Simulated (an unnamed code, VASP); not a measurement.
# BeRh2 in VASP and in the unnamed code

```xyz
6
Lattice="-1.3626 1.3626 10.0275 1.3626 -1.3626 10.0275 1.3626 1.3626 -10.0275" Properties=species:S:1:pos:R:3 pbc="T T T"
Be    0.0000    0.0000    0.0000
Be    0.0000    1.3626    5.0138
Rh    0.0000    0.0000    8.6355
Rh    1.3626    0.0000    3.6218
Rh    1.3626    0.0000    6.4058
Rh    0.0000    0.0000   11.4196
```

Alike in both runs: functional PBE; k mesh 8 × 8 × 8; occupations gaussian, width 0.1 eV; no spin polarisation.

The unnamed code relaxed the structure, and its values are those at the end. VASP's run is a single point on that final structure, the one shown.

|  | VASP | unnamed code |
| --- | --- | --- |
| version | VASP 6.6.1 | unnamed code |
| potentials or method | VASP PAW PBE potentials, release 64 (Be, Rh_pv) | scalar-relativistic, plane waves, PAW |
| plane-wave cutoff (eV) | 520 | 420 |
| valence electrons in the cell | 64 | 72 |

|  | VASP | unnamed code | unnamed code less VASP |
| --- | --- | --- | --- |
| gap on the k mesh at the Fermi level (eV) | none | none | - |
| pressure (GPa) | 0.0 | -0.1 | -0.09 |
| rms of the force components (eV/Å) | 0.004 | 0.007 | +0.0034 |

A gap of «none» marks a metal or a gap that the smearing closes. VASP's potentials hold 64 valence electrons a cell and the unnamed code's 72, so a difference there can come from the potentials and not from the codes.

The k mesh is coarse, so the values compare programs but aren't converged.

Time and hardware:

|  | VASP | unnamed code |
| --- | --- | --- |
| wall time | not given | 112 s |
| run on | 1 core | 1 thread |
| processor | AMD EPYC 9R45 (Zen 5) | Intel Xeon 6975P-C (Granite Rapids) |
| launch command | `mpirun -np 1 vasp_std > vasp.out` | `dft run input.yaml --threads 1 --pin off --max-ram 2560MiB --backend cpu --events-out ev --progress --plain --runs-dir out` |

Each time is that of a single run on a shared host, so it is rough. The unnamed code's time covers its whole relaxation, of 24 steps. The unnamed code was a development build. These times show the scale of the cost.
